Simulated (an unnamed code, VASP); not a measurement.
**Mo: VASP beside the unnamed code**

```
CELL_PARAMETERS angstrom
-1.58023 1.58023 -1.58023
-1.58023 -1.58023 1.58023
0.00000 6.67090 5.61741
ATOMIC_POSITIONS crystal
Mo 0.84997 0.15003 0.90018
Mo 0.47857 0.52143 0.12860
Mo 0.93570 0.06430 0.38579
Mo 0.39284 0.60716 0.64298
```

Alike in both runs: task single point; functional PBE; k mesh 17 × 17 × 5; occupations gaussian, width 0.15 eV; no spin polarisation.

```csv
,VASP,unnamed code
version,VASP 6.6.1,unnamed code
potentials or method,"VASP PAW PBE potentials, release 64 (Mo_sv)","scalar-relativistic, plane waves, PAW"
plane-wave cutoff (eV),520,420
valence electrons in the cell,56,56
```

|  | VASP | unnamed code | unnamed code less VASP |
| --- | --- | --- | --- |
| gap on the k mesh at the Fermi level (eV) | none | none | - |
| pressure (GPa) | 12.7 | 12.1 | -0.60 |
| traceless stress, the component that is largest in VASP (GPa) | 5.85 | 5.74 | -0.107 |
| rms of the force components (eV/Å) | 1.389 | 1.373 | -0.0158 |

Atom by atom the forces differ by 0.016 eV/Å (rms over components). A gap of «none» marks a metal or a gap that the smearing closes.

Run times:

|  | VASP | unnamed code |
| --- | --- | --- |
| wall time | not given | 49 s |
| run on | 1 core | 2 threads |
| processor | Intel Xeon 6975P-C (Granite Rapids) | Arm Neoverse N1 |
| launch command | `mpirun -np 1 vasp_std > vasp.out` | `dft run input.yaml --threads 2 --pin off --max-ram 4096MiB --backend cpu --events-out ev --progress --plain --runs-dir out` |

Each time is that of a single run on a host shared with other jobs, which can slow it. A run may also have computed things that aren't shown. The unnamed code was a development build.
